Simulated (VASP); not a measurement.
Here is a VASP 6.6.1 calculation.

File INCAR:

```
  PREC = Accurate
  ENCUT = 520
  EDIFF = 1E-6
  ISMEAR = 0
  SIGMA = 0.1
  LREAL = F
  LASPH = T
  NELM = 150
  ALGO = Normal
  ISIF = 2
  LWAVE = F
  LCHARG = F
  ISPIN = 2
  MAGMOM = 1 0 0 0 0 1
  LORBIT = 11
  LMAXMIX = 4
  GGA = PE
  NBANDS = 38
```

KPOINTS

```
regular mesh
0
Gamma
  6 6 1
```

File POSCAR:

```
NbTe4Mo
1.0
    3.5920834863      0.0000000000      0.0000000000
   -1.7960417432      3.1108355517      0.0000000000
    0.0000000000      0.0000000000     15.1219750619
Nb Te Mo
1 4 1
Direct
    0.0000000000      0.0000000000      0.5000000000
    0.6666666667      0.3333333333      0.3753055169
    0.6666666667      0.3333333333      0.8796291911
    0.3333333333      0.6666666667      0.1203708089
    0.3333333333      0.6666666667      0.6246944831
    0.0000000000      0.0000000000      0.0000000000
```

Potentials or basis: VASP PAW PBE potentials, release 64 (Nb_sv, Te, Mo_sv).

Run with:

```console
$ cat potpaw_PBE.64/Nb_sv/POTCAR potpaw_PBE.64/Te/POTCAR potpaw_PBE.64/Mo_sv/POTCAR > POTCAR
$ mpirun -np 1 vasp_std > vasp.out
```

**Question.** Predict the largest force.

**Answer.** 0.036 eV/Å.

**Question.** Predict the pressure.

**Answer.** 0.1 GPa.

**Question.** Predict the net moment.

**Answer.** 0.00 μB per cell.

Stress tensor (GPa, compression positive):
```
0.07 0.00 0.00
0.00 0.07 0.00
0.00 0.00 0.25
```

Caveat: the k points lie up to 0.42 Å⁻¹ apart; this functional lacks dispersion, which binds layers or chains, so the pressure and a relaxed spacing across them are unreliable.

The PBE single point behind this (6 atoms in its input) took 1.8 min of wall time on one MPI rank of Intel Xeon 6975P-C (Granite Rapids). The host was shared with other jobs.
